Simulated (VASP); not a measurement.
Write the native input for VASP 6.6.1 that does the following.

| Item | Value |
| --- | --- |
| Task | single point |
| Functional | PBE |
| Potentials or basis | VASP PAW PBE potentials, release 64 (Na_pv, Ta_pv, O) |
| Cutoff | 600 eV |
| k mesh | 4 × 4 × 5 |
| Occupations | gaussian, width 0.2 eV |
| Spin | no spin polarisation |
| Dipole correction | no |
| Further INCAR settings | ALGO = Normal; EDIFF = 1e-06; NBANDS = 35 |

The structure of NaTa3O2 lies in POSCAR:

```
NaTa3O2
1.0
    6.1517375031      0.0000000000      0.0000000000
   -3.0758687516      5.3275609551      0.0000000000
    0.0000000000      0.0000000000      2.7187006798
Na Ta O
1 3 2
Direct
    0.0000000000      0.0000000000      0.0000000000
    0.0000000000      0.5000000000      0.5000000000
    0.5000000000      0.0000000000      0.5000000000
    0.5000000000      0.5000000000      0.5000000000
    0.6666666667      0.3333333333      0.0000000000
    0.3333333333      0.6666666667      0.0000000000
```

These files were run (other wordings do the same):

INCAR

```
SYSTEM = NaTa3O2
PREC = Accurate
ENCUT = 600
EDIFF = 1E-6
ISMEAR = 0
SIGMA = 0.2
LREAL = .FALSE.
LASPH = .TRUE.
NELM = 120
ALGO = Normal
ISIF = 2
LWAVE = .FALSE.
LCHARG = .FALSE.
GGA = PE
NBANDS = 35
GGA_COMPAT = .FALSE.
```

KPOINTS

```
Automatic mesh
0
G
  4 4 5
  0 0 0
```

Potentials or basis: VASP PAW PBE potentials, release 64 (Na_pv, Ta_pv, O).

Launch:

```console
$ cat potpaw_PBE.64/Na_pv/POTCAR potpaw_PBE.64/Ta_pv/POTCAR potpaw_PBE.64/O/POTCAR > POTCAR
$ mpirun -np 1 vasp_std > vasp.out
```

Results of the run:

```json
{
  "Pressure": "0.1 GPa",
  "Band gap on the k mesh": "zero (bands 26 and 27 overlap by 0.25 eV)"
}
```

Caveat: the k points lie up to 0.46 Å⁻¹ apart; spin-orbit coupling is left out, which moves the levels of the heavy elements.

Run time: 85 s on 1 thread of Intel Xeon 8259CL, with other jobs on the host, peak memory 0.25 GiB.
